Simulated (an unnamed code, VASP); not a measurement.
# One calculation of ZrS2, two programs

INCAR

```
SYSTEM = ZrS2
PREC     = Accurate       ! precision mode
ENCUT    = 500            ! plane-wave cutoff, eV
EDIFF    = 1E-6           ! SCF threshold, eV
ISMEAR   = 0              ! smearing method
SIGMA    = 0.05           ! smearing width, eV
LREAL    = .FALSE.        ! projectors in reciprocal space
LASPH    = .TRUE.         ! aspherical terms in the spheres
NELM     = 120            ! most SCF steps
ALGO     = Normal         ! electronic algorithm
ISIF     = 2              ! what is computed and relaxed
LWAVE    = .FALSE.        ! write WAVECAR
LCHARG   = .TRUE.         ! write CHGCAR
GGA      = PE             ! functional
IVDW     = 12             ! dispersion correction
LELF     = .TRUE.         ! ELF
LVHAR    = .TRUE.       
NBANDS   = 19             ! bands
GGA_COMPAT= .FALSE.
```

KPOINTS

```
Automatic mesh
0
G
  12 12 6
  0 0 0
```

Contents of POSCAR:

```
ZrS2
1.0
    3.2715177580      0.0000000000      0.0000000000
   -1.6357588790      3.1480194304      0.0000000000
    0.0000000000      0.0000000000      5.7227453969
Zr S
1 2
Direct
    0.0000000000      0.0000000000      0.0000000000
    0.3333333333      0.6666666667      0.2552453888
    0.6666666667      0.3333333333      0.7447546112
```

Input for the unnamed code:

```yaml
crystal:
  lattice:
    - [3.271517758, 0.0, 0.0]
    - [-1.635758879, 3.1480194304, 0.0]
    - [0.0, 0.0, 5.7227453969]
  atoms:
    - { symbol: Zr, position: [0.0, 0.0, 0.0] }
    - { symbol: S, position: [0.3333333333, 0.6666666667, 0.2552453888] }
    - { symbol: S, position: [0.6666666667, 0.3333333333, 0.7447546112] }
basis:
  ecutwfc: 420
kpoints:
  mp_grid: { grid: [12, 12, 6] }
hamiltonian:
  xc: pbe
  dispersion: d3bj
scf:
  occupations: { method: gaussian, width: 0.05 }
output:
  forces: true
  stress: true
  eigenvalues: true
```

Change from the starting cell: strain -0.1000 x Voigt [1, 0, 0, 0, 0, 0], atoms carried along.

Alike in both runs: task single point; functional PBE; dispersion D3(BJ); k mesh 12 × 12 × 6; occupations gaussian, width 0.05 eV; no spin polarisation.

|  | VASP | unnamed code |
| --- | --- | --- |
| version | VASP 6.6.1 | unnamed code |
| potentials or method | VASP PAW PBE potentials, release 64 (Zr_sv, S) | scalar-relativistic, plane waves, PAW |
| plane-wave cutoff (eV) | 500 | 420 |
| valence electrons in the cell | 24 | 24 |

The unnamed code gave:

```
gap on the k mesh at the Fermi level (eV)                     : none
pressure (GPa)                                                : 14.1
traceless stress, the component that is largest in VASP (GPa) : 11.35
rms of the force components (eV/Å)                            : 0.681
```

Q: Which values does VASP return?

A: gap on the k mesh at the Fermi level (eV): none; pressure (GPa): 14.1; traceless stress, the component that is largest in VASP (GPa): 11.32; rms of the force components (eV/Å): 0.683.

Atom by atom the forces differ by 0.002 eV/Å (rms over components). A gap of «none» marks a metal or a gap that the smearing closes.

Cost of the runs:

|  | unnamed code | VASP |
| --- | --- | --- |
| wall time | 14 s | not given |
| run on | 1 thread | 1 core |
| processor | AMD EPYC 7R43 (Zen 3) | Intel Xeon 8259CL |
| launch command | `dft run input.yaml --threads 1 --pin off --max-ram 2560MiB --backend cpu --events-out ev --progress --plain --runs-dir out` | `mpirun -np 1 vasp_std > vasp.out` |

Each time is that of a single run on a shared host, so it is rough. A run may also have computed things that aren't shown. The unnamed code was a development build. These times show the scale of the cost.
